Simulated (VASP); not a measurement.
# GdN (Fm-3m) in VASP: further runs, part 2 of 2

VASP 6.6.1.

## (4) Single point, PBE+U, collinear spin, ferromagnetic start

The input, INCAR:

```
PREC = Accurate ; ENCUT = 600
EDIFF = 1E-6 ; ISMEAR = 0
SIGMA = 0.05 ; LREAL = F
LASPH = T ; NELM = 200
ALGO = Normal ; ISIF = 2
LWAVE = F ; LCHARG = T
ISPIN = 2 ; MAGMOM = 7 0
LORBIT = 11 ; LMAXMIX = 6
LDAU = T ; LDAUTYPE = 1
LDAUL = 3 -1 ; LDAUU = 4 0
LDAUJ = 0.5 0 ; LDAUPRINT = 1
GGA = PE ; LELF = T
LVHAR = T ; NBANDS = 22
GGA_COMPAT = F
```

The input, KPOINTS:

```
regular mesh
0
Gamma
  7 7 7
```

The input, POSCAR:

```
GdN
1.0
    0.0000000000      2.4994985700      2.4994985700
    2.4994985700      0.0000000000      2.4994985700
    2.4994985700      2.4994985700      0.0000000000
Gd N
1 1
Direct
    0.5000000000      0.5000000000      0.5000000000
    0.0000000000      0.0000000000      0.0000000000
```

Potentials or basis: VASP PAW PBE potentials, release 64 (Gd, N).

Run with:

```console
$ cat potpaw_PBE.64/Gd/POTCAR potpaw_PBE.64/N/POTCAR > POTCAR
$ mpirun -np 1 vasp_std > vasp.out
```

OUTCAR:

```text
PREC = Accurate
   ENCUT = 600
   EDIFF = 1E-6
   ISMEAR = 0
   LREAL = F
   LASPH = T
   NELM = 200
   ISIF = 2
   ISPIN = 2
   LORBIT = 11
   GGA = PE

 ion  position               nearest neighbor table
   1  0.500  0.500  0.500-   2 2.50   2 2.50   2 2.50   2 2.50   2 2.50   2 2.50
   2  0.000  0.000  0.000-   1 2.50   1 2.50   1 2.50   1 2.50   1 2.50   1 2.50

  LATTYP: Found a face centered cubic cell.
 ALAT       =     4.9989971400

  Lattice vectors:

 A1 = (   0.0000000000,   2.4994985700,   2.4994985700)
 A2 = (   2.4994985700,   0.0000000000,   2.4994985700)
 A3 = (   2.4994985700,   2.4994985700,   0.0000000000)

Analysis of symmetry for initial positions (statically):
=====================================================================
 Subroutine PRICEL returns:
 Original cell was already a primitive cell.

 Routine SETGRP: Setting up the symmetry group for a
 face centered cubic supercell.

 Subroutine GETGRP returns: Found 48 space group operations
 (whereof 48 operations were pure point group operations)
 out of a pool of 48 trial point group operations.

The static configuration has the point symmetry O_h .

Analysis of symmetry for dynamics (positions and initial velocities):
=====================================================================
 Subroutine PRICEL returns:
 Original cell was already a primitive cell.

 Routine SETGRP: Setting up the symmetry group for a
 face centered cubic supercell.

 Subroutine GETGRP returns: Found 48 space group operations
 (whereof 48 operations were pure point group operations)
 out of a pool of 48 trial point group operations.

The dynamic configuration has the point symmetry O_h .

Analysis of structural, dynamic, and magnetic symmetry:
=====================================================================
 Subroutine PRICEL returns:
 Original cell was already a primitive cell.

 Routine SETGRP: Setting up the symmetry group for a
 face centered cubic supercell.

 Subroutine GETGRP returns: Found 48 space group operations
 (whereof 48 operations were pure point group operations)
 out of a pool of 48 trial point group operations.

The overall configuration has the point symmetry O_h .

 Subroutine INISYM returns: Found 48 space group operations
 (whereof 48 operations are pure point group operations),
 and found     1 'primitive' translations

----------------------------------------------------------------------------------------

                                     Primitive cell
[... 157 lines left out ...]
  o =  0.0046  v =  0.0000  0.0000  0.0000  0.0000  0.0000  0.0000  0.0000  0.0004 -0.0000 -0.0006  0.0000 -0.0003  1.0000 -0.0002      0.0000  0.0000  0.0000  0.0000  0.0000  0.0000  0.0000  0.0000  0.0000  0.0000  0.0000  0.0000  0.0000  0.0000
  o =  0.0137  v =  0.0000  0.0000  0.0000  0.0000  0.0000  0.0000  0.0000  0.0008  0.0000  0.0006  0.0000 -0.6124  0.0000  0.7906      0.0000  0.0000  0.0000  0.0000  0.0000  0.0000  0.0000  0.0000  0.0000  0.0000  0.0000  0.0000  0.0000  0.0000
  o =  0.0137  v =  0.0000  0.0000  0.0000  0.0000  0.0000  0.0000  0.0000 -0.7906  0.0000 -0.6124  0.0003 -0.0006  0.0000  0.0008      0.0000  0.0000  0.0000  0.0000  0.0000  0.0000  0.0000  0.0000  0.0000  0.0000  0.0000  0.0000  0.0000  0.0000
  o =  0.0137  v =  0.0000  0.0000  0.0000  0.0000  0.0000  0.0000  0.0000  0.0002 -0.0000  0.0002  1.0000  0.0000 -0.0000 -0.0000      0.0000  0.0000  0.0000  0.0000  0.0000  0.0000  0.0000  0.0000  0.0000  0.0000  0.0000  0.0000  0.0000  0.0000
  o =  0.9880  v =  0.0000  1.0000 -0.0000 -0.0000 -0.0000 -0.0000  0.0000  0.0000  0.0000  0.0000  0.0000  0.0000  0.0000  0.0000      0.0000  0.0000  0.0000  0.0000  0.0000  0.0000  0.0000  0.0000  0.0000  0.0000  0.0000  0.0000  0.0000  0.0000
  o =  0.9894  v =  0.0011 -0.0000 -0.0015 -0.0000 -0.0232 -0.9996 -0.0180  0.0000  0.0000  0.0000  0.0000  0.0000  0.0000  0.0000      0.0000  0.0000  0.0000  0.0000  0.0000  0.0000  0.0000  0.0000  0.0000  0.0000  0.0000  0.0000  0.0000  0.0000
  o =  0.9894  v = -0.6124  0.0000  0.7906  0.0000  0.0016 -0.0019  0.0013  0.0000  0.0000  0.0000  0.0000  0.0000  0.0000  0.0000      0.0000  0.0000  0.0000  0.0000  0.0000  0.0000  0.0000  0.0000  0.0000  0.0000  0.0000  0.0000  0.0000  0.0000
  o =  0.9894  v =  0.0013  0.0000 -0.0017 -0.0000  0.7902 -0.0294  0.6121  0.0000  0.0000  0.0000  0.0000  0.0000  0.0000  0.0000      0.0000  0.0000  0.0000  0.0000  0.0000  0.0000  0.0000  0.0000  0.0000  0.0000  0.0000  0.0000  0.0000  0.0000
  o =  0.9911  v = -0.0000 -0.0000  0.0000 -0.9998  0.0136  0.0000 -0.0175  0.0000  0.0000  0.0000  0.0000  0.0000  0.0000  0.0000      0.0000  0.0000  0.0000  0.0000  0.0000  0.0000  0.0000  0.0000  0.0000  0.0000  0.0000  0.0000  0.0000  0.0000
  o =  0.9911  v =  0.7906  0.0000  0.6124  0.0000 -0.0000 -0.0000 -0.0000  0.0000  0.0000  0.0000  0.0000  0.0000  0.0000  0.0000      0.0000  0.0000  0.0000  0.0000  0.0000  0.0000  0.0000  0.0000  0.0000  0.0000  0.0000  0.0000  0.0000  0.0000
  o =  0.9911  v = -0.0000  0.0000  0.0000  0.0221  0.6122  0.0000 -0.7904  0.0000  0.0000  0.0000  0.0000  0.0000  0.0000  0.0000      0.0000  0.0000  0.0000  0.0000  0.0000  0.0000  0.0000  0.0000  0.0000  0.0000  0.0000  0.0000  0.0000  0.0000

 number of electron      23.0000005 magnetization       7.0000799

 Free energy of the ion-electron system (eV)
  ---------------------------------------------------
  ext. energy  EPLUGINS =         0.00000000
  ---------------------------------------------------
  free energy    TOTEN  =       -22.95362019 eV

  energy without entropy =      -22.95319494  energy(sigma->0) =      -22.95340756

 E-fermi :   3.6357     XC(G=0): -11.5384

 val. band max:        3.6102894841   @ k =   0.1429   0.1429   0.0000
 cond. band min:       4.0036563836   @ k =   0.0000   0.0000   0.0000
 fundamental gap:      0.3933668995
 Fermi energy:         3.6356811544

 spin component 1

 k-point     1 :       0.0000    0.0000    0.0000
  band No.  band energies     occupation
      1     -39.9738      1.00000
      2     -16.9664      1.00000
      3     -16.9664      1.00000
      4     -16.9664      1.00000
      5      -9.1007      1.00000
      6      -1.3936      1.00000
[... 489 lines left out ...]
     21      15.1694      0.00000
     22      16.5565      0.00000
 Fermi energy:         3.6356811544

 spin component 2

 k-point     1 :       0.0000    0.0000    0.0000
  band No.  band energies     occupation
      1     -36.8586      1.00000
      2     -14.7046      1.00000
      3     -14.7046      1.00000
      4     -14.7046      1.00000
      5      -9.1429      1.00000
      6       3.2538      1.00000
[... 489 lines left out ...]
     21      15.9994      0.00000
     22      17.6750      0.00000

------------------------ aborting loop because EDIFF is reached ----------------------------------------

  FORCE on cell =-STRESS in cart. coord.  units (eV):
  Direction    XX          YY          ZZ          XY          YZ          ZX
  --------------------------------------------------------------------------------------
  -------------------------------------------------------------------------------------
  Total       -0.0371349     -0.0371349     -0.0371349      0.0000000     -0.0000000      0.0000000
  in kB       -1.9050425     -1.9050425     -1.9050425      0.0000000     -0.0000000      0.0000000
  external PRESSURE =      -1.9050425 kB  Pullay stress =       0.0000000 kB

 VOLUME and BASIS-vectors are now :
 -----------------------------------------------------------------------------
  energy-cutoff  :      600.00
  volume of cell :       31.23
      direct lattice vectors                 reciprocal lattice vectors
     0.000000000  2.499498570  2.499498570    -0.200040122  0.200040122  0.200040122
     2.499498570  0.000000000  2.499498570     0.200040122 -0.200040122  0.200040122
     2.499498570  2.499498570  0.000000000     0.200040122  0.200040122 -0.200040122

 POSITION                                       TOTAL-FORCE (eV/Angst)
 -----------------------------------------------------------------------------------
      2.49950      2.49950      2.49950        -0.000000     -0.000000      0.000000
      0.00000      0.00000      0.00000         0.000000      0.000000     -0.000000
 -----------------------------------------------------------------------------------
    total drift:                                0.000000      0.000000      0.000000

  FREE ENERGIE OF THE ION-ELECTRON SYSTEM (eV)
  ---------------------------------------------------
  free  energy   TOTEN  =       -22.9536201865 eV

  energy  without entropy=      -22.9531949404  energy(sigma->0) =      -22.95340756

 total charge

# of ion       s       p       d       f       tot
--------------------------------------------------
    1        2.034   5.665   0.536   6.977  15.213
    2        1.246   2.376   0.000   0.000   3.622
--------------------------------------------------
tot          3.280   8.041   0.536   6.977  18.835

 magnetization (x)

# of ion       s       p       d       f       tot
--------------------------------------------------
    1       -0.006  -0.084   0.077   6.869   6.856
    2       -0.008  -0.102   0.000   0.000  -0.111
--------------------------------------------------
tot         -0.014  -0.186   0.077   6.869   6.745
```

Run time: 57 s. Hardware: 1 thread of Intel Xeon 8481C, shared host; peak memory 0.2 GiB.

What came out:

```yaml
Free_energy: -22.9536 eV
Pressure: -0.2 GPa
Band_gap_on_the_k_mesh: zero (filled and empty bands overlap)
Net_moment: 7.00 μB per cell
Site_moments: Gd +6.86; N -0.11 μB
Valence_electrons_inside_the_program's_atomic_spheres: Gd 15.21; N 3.62
```

Levels at points of the mesh, in eV from the Fermi level:
Spin up:
| k point | band 13 | band 14 | band 15 | band 16 | band 17 | band 18 |
| --- | --- | --- | --- | --- | --- | --- |
| (0.00, 0.00, 0.00) | 0.37 | 0.37 | 0.37 | 2.72 | 2.72 | 2.72 |
Spin down:
| k point | band 4 | band 5 | band 6 | band 7 | band 8 | band 9 | band 10 | band 11 | band 12 | band 13 |
| --- | --- | --- | --- | --- | --- | --- | --- | --- | --- | --- |
| (0.00, 0.00, 0.00) | -18.34 | -12.78 | -0.38 | -0.38 | -0.38 | 3.48 | 3.55 | 3.55 | 3.55 | 3.94 |

Eigenvalues of the final occupation matrices:
| site | spin | trace | eigenvalues |
| --- | --- | --- | --- |
| site 1 f | 1 | 6.93 | 0.99 0.99 0.99 0.99 0.99 0.99 0.99 |
| site 1 f | 2 | 0.06 | 0.00 0.00 0.00 0.00 0.01 0.01 0.01 |

Caveat: spin-orbit coupling is left out, which moves the levels of the heavy elements; a cell with one magnetic atom can't hold antiferromagnetic order, which such compounds often take.

## (5) Single point, PBE+U, collinear spin

The input, INCAR:

```
PREC = Accurate
ENCUT = 600
EDIFF = 1E-6
ISMEAR = 0
SIGMA = 0.05
LREAL = False
LASPH = True
NELM = 200
ALGO = Normal
ISIF = 2
LWAVE = False
LCHARG = False
ISPIN = 2
MAGMOM = 7.61 -0.15
LORBIT = 11
LMAXMIX = 6
LDAU = True
LDAUTYPE = 1
LDAUL = 3 -1
LDAUU = 4 0
LDAUJ = 0.5 0
LDAUPRINT = 1
GGA = PE
NBANDS = 22
GGA_COMPAT = False
```

KPOINTS is that of step 4.

POSCAR is that of step 4.

Potentials or basis: VASP PAW PBE potentials, release 64 (Gd, N).

Run with:

```console
$ cat potpaw_PBE.64/Gd/POTCAR potpaw_PBE.64/N/POTCAR > POTCAR
$ mpirun -np 1 vasp_std > vasp.out
```

OUTCAR:

```text
PREC = Accurate
   ENCUT = 600
   EDIFF = 1E-6
   ISMEAR = 0
   LREAL = False
   LASPH = True
   NELM = 200
   ISIF = 2
   ISPIN = 2
   LORBIT = 11
   GGA = PE

 ion  position               nearest neighbor table
   1  0.500  0.500  0.500-   2 2.50   2 2.50   2 2.50   2 2.50   2 2.50   2 2.50
   2  0.000  0.000  0.000-   1 2.50   1 2.50   1 2.50   1 2.50   1 2.50   1 2.50

  LATTYP: Found a face centered cubic cell.
 ALAT       =     4.9989971400

  Lattice vectors:

 A1 = (   0.0000000000,   2.4994985700,   2.4994985700)
 A2 = (   2.4994985700,   0.0000000000,   2.4994985700)
 A3 = (   2.4994985700,   2.4994985700,   0.0000000000)

Analysis of symmetry for initial positions (statically):
=====================================================================
 Subroutine PRICEL returns:
 Original cell was already a primitive cell.

 Routine SETGRP: Setting up the symmetry group for a
 face centered cubic supercell.

 Subroutine GETGRP returns: Found 48 space group operations
 (whereof 48 operations were pure point group operations)
 out of a pool of 48 trial point group operations.

The static configuration has the point symmetry O_h .

Analysis of symmetry for dynamics (positions and initial velocities):
=====================================================================
 Subroutine PRICEL returns:
 Original cell was already a primitive cell.

 Routine SETGRP: Setting up the symmetry group for a
 face centered cubic supercell.

 Subroutine GETGRP returns: Found 48 space group operations
 (whereof 48 operations were pure point group operations)
 out of a pool of 48 trial point group operations.

The dynamic configuration has the point symmetry O_h .

Analysis of structural, dynamic, and magnetic symmetry:
=====================================================================
 Subroutine PRICEL returns:
[... 191 lines left out ...]
  ext. energy  EPLUGINS =         0.00000000
  ---------------------------------------------------
  free energy    TOTEN  =       -22.95362014 eV

  energy without entropy =      -22.95319488  energy(sigma->0) =      -22.95340751

 E-fermi :   3.6356     XC(G=0): -11.5383

 val. band max:        3.6102060898   @ k =   0.1429   0.1429   0.0000
 cond. band min:       4.0035574238   @ k =   0.0000   0.0000   0.0000
 fundamental gap:      0.3933513340
 Fermi energy:         3.6355980200

 spin component 1

 k-point     1 :       0.0000    0.0000    0.0000
  band No.  band energies     occupation
      1     -39.9738      1.00000
      2     -16.9664      1.00000
      3     -16.9664      1.00000
      4     -16.9664      1.00000
      5      -9.1007      1.00000
      6      -1.3938      1.00000
[... 489 lines left out ...]
     21      15.1694      0.00000
     22      16.5565      0.00000
 Fermi energy:         3.6355980200

 spin component 2

 k-point     1 :       0.0000    0.0000    0.0000
  band No.  band energies     occupation
      1     -36.8587      1.00000
      2     -14.7046      1.00000
      3     -14.7046      1.00000
      4     -14.7046      1.00000
      5      -9.1430      1.00000
      6       3.2537      1.00000
[... 489 lines left out ...]
     21      15.9993      0.00000
     22      17.6749      0.00000

------------------------ aborting loop because EDIFF is reached ----------------------------------------

  FORCE on cell =-STRESS in cart. coord.  units (eV):
  Direction    XX          YY          ZZ          XY          YZ          ZX
  --------------------------------------------------------------------------------------
  -------------------------------------------------------------------------------------
  Total       -0.0352205     -0.0352205     -0.0352205     -0.0000000      0.0000000      0.0000000
  in kB       -1.8068292     -1.8068292     -1.8068292     -0.0000000      0.0000000      0.0000000
  external PRESSURE =      -1.8068292 kB  Pullay stress =       0.0000000 kB

 VOLUME and BASIS-vectors are now :
 -----------------------------------------------------------------------------
  energy-cutoff  :      600.00
  volume of cell :       31.23
      direct lattice vectors                 reciprocal lattice vectors
     0.000000000  2.499498570  2.499498570    -0.200040122  0.200040122  0.200040122
     2.499498570  0.000000000  2.499498570     0.200040122 -0.200040122  0.200040122
     2.499498570  2.499498570  0.000000000     0.200040122  0.200040122 -0.200040122

 POSITION                                       TOTAL-FORCE (eV/Angst)
 -----------------------------------------------------------------------------------
      2.49950      2.49950      2.49950        -0.000000      0.000000      0.000000
      0.00000      0.00000      0.00000         0.000000     -0.000000     -0.000000
 -----------------------------------------------------------------------------------
    total drift:                                0.000000      0.000000      0.000000

  FREE ENERGIE OF THE ION-ELECTRON SYSTEM (eV)
  ---------------------------------------------------
  free  energy   TOTEN  =       -22.9536201368 eV

  energy  without entropy=      -22.9531948817  energy(sigma->0) =      -22.95340751

 total charge

# of ion       s       p       d       f       tot
--------------------------------------------------
    1        2.034   5.665   0.536   6.977  15.213
    2        1.246   2.376   0.000   0.000   3.622
--------------------------------------------------
tot          3.280   8.041   0.536   6.977  18.835

 magnetization (x)

# of ion       s       p       d       f       tot
--------------------------------------------------
    1       -0.006  -0.084   0.077   6.869   6.856
    2       -0.008  -0.102   0.000   0.000  -0.111
--------------------------------------------------
tot         -0.014  -0.187   0.077   6.869   6.745
```

OSZICAR:

```text
N       E                     dE             d eps       ncg     rms          rms(c)
DAV:   1     0.136941545889E+03    0.13694E+03   -0.87050E+03  2436   0.581E+03
[... 11 lines left out ...]
DAV:  13    -0.229539574350E+02    0.14248E-03   -0.12916E-03  3222   0.946E-01    0.286E+00
DAV:  14    -0.229536292323E+02    0.32820E-03   -0.88976E-04  2874   0.835E-01    0.137E+00
DAV:  15    -0.229536289738E+02    0.25851E-06   -0.34589E-04  3022   0.227E-01    0.332E-01
DAV:  16    -0.229536191759E+02    0.97979E-05   -0.34531E-05  3202   0.941E-02    0.252E-01
DAV:  17    -0.229536212427E+02   -0.20668E-05   -0.13913E-05  2828   0.705E-02    0.213E-01
DAV:  18    -0.229536201928E+02    0.10498E-05   -0.10794E-06  1734   0.348E-02    0.619E-02
DAV:  19    -0.229536201368E+02    0.56047E-07   -0.15148E-06  1682   0.128E-02
   1 F= -.22953620E+02 E0= -.22953408E+02  d E =-.425255E-03  mag=     7.0000
```

Run time: 37 s. Hardware: 1 thread of Intel Xeon 8481C, shared host; peak memory 0.2 GiB.

What came out:

```
Free energy                                           : -22.9536 eV
Pressure                                              : -0.2 GPa
Band gap on the k mesh                                : zero (filled and empty bands overlap)
Net moment                                            : 7.00 μB per cell
Site moments                                          : Gd +6.86; N -0.11 μB
Valence electrons inside the program's atomic spheres : Gd 15.21; N 3.62
```

Eigenvalues of the final occupation matrices:
| site | spin | trace | eigenvalues |
| --- | --- | --- | --- |
| site 1 f | 1 | 6.93 | 0.99 0.99 0.99 0.99 0.99 0.99 0.99 |
| site 1 f | 2 | 0.06 | 0.00 0.00 0.00 0.00 0.01 0.01 0.01 |

Caveat: spin-orbit coupling is left out, which moves the levels of the heavy elements; a cell with one magnetic atom can't hold antiferromagnetic order, which such compounds often take.

## (6) The runs side by side

| spin | fixed moment (μB) | gap on the mesh (eV) | pressure (GPa) | moment (μB) |
| --- | --- | --- | --- | --- |
| collinear, ferromagnetic start | 7.7 | - | 0.7 | 7.70 |
| collinear, ferromagnetic start | - | none | -0.2 | 7.00 |
| collinear | - | none | -0.2 | 7.00 |

Alike in all rows: task single point; level PBE+U; potentials or basis VASP PAW PBE potentials, release 64 (Gd, N); Gd f U = 4.0 eV, J = 0.5 eV; cell as given; k mesh 7 × 7 × 7; cutoff (eV) 600; smearing gaussian 0.05 eV.

Caveats: spin-orbit coupling is left out, which moves the levels of the heavy elements; a cell with one magnetic atom can't hold antiferromagnetic order, which such compounds often take; the total moment is fixed, so each spin has its own Fermi level and the state may be an excited one (at least some runs).

Absolute energies hang on the potentials; compare differences alone.

The gap in the log of VASP goes by the Fermi energy; the results here count the filled bands.